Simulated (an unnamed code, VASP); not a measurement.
**Ge3PdO4 in VASP and in the unnamed code**

The input INCAR:

```
SYSTEM = Ge3PdO4
  PREC = Accurate
  ENCUT = 600
  EDIFF = 1E-7
  ISMEAR = 0
  SIGMA = 0.1
  LREAL = .False.
  LASPH = .True.
  NELM = 60
  ALGO = Normal
  ISIF = 3
  LWAVE = .False.
  LCHARG = .False.
  GGA = PE
  IBRION = 2
  NSW = 90
  EDIFFG = -0.04
```

KPOINTS

```
Automatic mesh
0
Gamma
  4 4 4
  0 0 0
```

Contents of POSCAR:

```
Ge3PdO4
1.0
   -3.1954600900      3.1954600900      3.1954600900
    3.1954600900     -3.1954600900      3.1954600900
    3.1954600900      3.1954600900     -3.1954600900
Ge Pd O
3 1 4
Direct
    0.0000000000      0.5000000000      0.5000000000
    0.5000000000      0.0000000000      0.5000000000
    0.5000000000      0.5000000000      0.0000000000
    0.0000000000      0.0000000000      0.0000000000
    0.5000000000      0.5000000000      0.5000000000
    0.0000000000      0.0000000000      0.5000000000
    0.0000000000      0.5000000000      0.0000000000
    0.5000000000      0.0000000000      0.0000000000
```

Input for the unnamed code:

```yaml
crystal:
  lattice:
    - [-3.19546009, 3.19546009, 3.19546009]
    - [3.19546009, -3.19546009, 3.19546009]
    - [3.19546009, 3.19546009, -3.19546009]
  atoms:
    - { symbol: Ge, position: [0.0, 0.5, 0.5] }
    - { symbol: Ge, position: [0.5, 0.0, 0.5] }
    - { symbol: Ge, position: [0.5, 0.5, 0.0] }
    - { symbol: Pd, position: [0.0, 0.0, 0.0] }
    - { symbol: O, position: [0.5, 0.5, 0.5] }
    - { symbol: O, position: [0.0, 0.0, 0.5] }
    - { symbol: O, position: [0.0, 0.5, 0.0] }
    - { symbol: O, position: [0.5, 0.0, 0.0] }
basis:
  ecutwfc: 420
kpoints:
  mp_grid: { grid: [4, 4, 4] }
hamiltonian:
  xc: pbe
scf:
  occupations: { method: gaussian, width: 0.1 }
  lower_state_search: "off"
output:
  forces: true
  stress: true
  eigenvalues: true
relax:
  adjacent_minimum: "off"
  f_tol: 0.04
  max_steps: 70
  cell: { stress_tol: 0.4 }
```

Alike in both runs: task relaxation of cell and atoms; functional PBE; k mesh 4 × 4 × 4; occupations gaussian, width 0.1 eV; no spin polarisation.

```csv
,VASP,unnamed code
version,VASP 6.6.1,unnamed code
potentials or method,"VASP PAW PBE potentials, release 64 (Ge_d, Pd, O), cutoff 600 eV","scalar-relativistic, plane waves, PAW"
valence electrons in the cell,76,84
```

The unnamed code gave:

```
gap on the k mesh at the Fermi level, each at its own relaxed structure (eV) : none
relaxed volume (Å³/atom)                                                     : 11.86
relaxed length of the cell vector where the two differ most in proportion (Å)              : 4.977
```

Which values does VASP return?

gap on the k mesh at the Fermi level, each at its own relaxed structure (eV): none; relaxed volume (Å³/atom): 11.93; relaxed length of the cell vector where the two differ most in proportion (Å): 4.986.

A gap of «none» marks a metal or a gap that the smearing closes. VASP's potentials hold 76 valence electrons a cell and the unnamed code's 84, so a difference there can come from the potentials and not from the codes.

Noted on VASP's run: the volume moved by over 15 %.

How long it took:

- unnamed code: 19 s of wall time on 1 thread of an Arm Neoverse V2, started by `dft run input.yaml --threads 1 --pin off --max-ram 2048MiB --backend cpu --events-out ev --progress --plain --runs-dir out`.

Each time is that of a single run on a host shared with other jobs, which can slow it. The unnamed code's time covers its whole relaxation, of 6 steps. The unnamed code was a development build. These times show the scale of the cost.
